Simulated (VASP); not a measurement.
Here is a VASP 6.6.1 calculation.

INCAR

```
SYSTEM = Ni3Ge
  PREC = Accurate
  ENCUT = 600
  EDIFF = 1E-6
  ISMEAR = -1
  SIGMA = 0.15
  LREAL = .FALSE.
  LASPH = .TRUE.
  NELM = 120
  ALGO = Normal
  ISIF = 2
  LWAVE = .FALSE.
  LCHARG = .FALSE.
  GGA = CA
  NBANDS = 30
  GGA_COMPAT = .FALSE.
```

The input KPOINTS:

```
Automatic mesh
0
G
  12 12 12
  0 0 0
```

Contents of POSCAR:

```
Ni3Ge
1.0
    3.4905407635      0.0000000000      0.0000000000
    0.0000000000      3.4905407635      0.0000000000
    0.0000000000      0.0000000000      3.4905407635
Ni Ge
3 1
Direct
    0.5000000000      0.0000000000      0.5000000000
    0.0000000000      0.5000000000      0.5000000000
    0.5000000000      0.5000000000      0.0000000000
    0.0000000000      0.0000000000      0.0000000000
```

Potentials or basis: VASP PAW LDA potentials, release 64 (Ni, Ge_d).

Command:

```bash
$ cat potpaw_LDA.64/Ni/POTCAR potpaw_LDA.64/Ge_d/POTCAR > POTCAR
$ mpirun -np 1 vasp_std > vasp.out
```

**Question.** Estimate the band gap on the k mesh.

**Answer.** Zero (bands 22 and 23 overlap by 0.24 eV).

**Question.** Predict the pressure.

**Answer.** 0.5 GPa.

Spin polarisation is off, so any magnetic state and its effect on volume and gap are missing.

Cost: the LDA single point behind this (4 atoms in its input) took 64 s of wall time on one MPI rank of Intel Xeon (Emerald Rapids). The host was shared with other jobs, which can slow a run.
